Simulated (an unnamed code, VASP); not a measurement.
## InAs in VASP and in the unnamed code

```
CELL_PARAMETERS angstrom
4.37484 0.00000 0.00000
0.00000 6.18695 0.00000
0.00000 0.00000 20.37480
ATOMIC_POSITIONS crystal
In 0.25000 0.08904 0.41183
In 0.75000 0.67139 0.50000
In 0.25000 0.08903 0.58818
As 0.75000 0.86962 0.38044
As 0.25000 0.41131 0.50000
As 0.75000 0.86961 0.61955
```

Alike in both runs: functional PBE; k mesh 6 × 4 × 1; occupations fermi-dirac, width 0.02 eV; no spin polarisation.

The unnamed code relaxed the structure, and its values are those at the end. VASP's run is a single point on that final structure, the one shown.

|  | VASP | unnamed code |
| --- | --- | --- |
| version | VASP 6.6.1 | unnamed code |
| potentials or method | VASP PAW PBE potentials, release 64 (In_d, As), cutoff 520 eV | all-electron LAPW, scalar-relativistic |

|  | VASP | unnamed code | unnamed code less VASP |
| --- | --- | --- | --- |
| rms of the force components (eV/Å) | 0.004 | 0.002 | -0.0020 |

The unnamed code ran all-electron here, and VASP with PAW potentials.

Cost of the runs:

- unnamed code: 124 s of wall time on 2 threads of an Intel Xeon 6975P-C (Granite Rapids), started by `dft run input.yaml --threads 2 --pin off --max-ram 4096MiB --backend cpu --events-out ev --progress --plain --runs-dir out`.

Each time is that of a single run on a host shared with other jobs, which can slow it. The unnamed code's time covers its whole relaxation, of 2 steps. The unnamed code was a development build. These times show the scale of the cost.
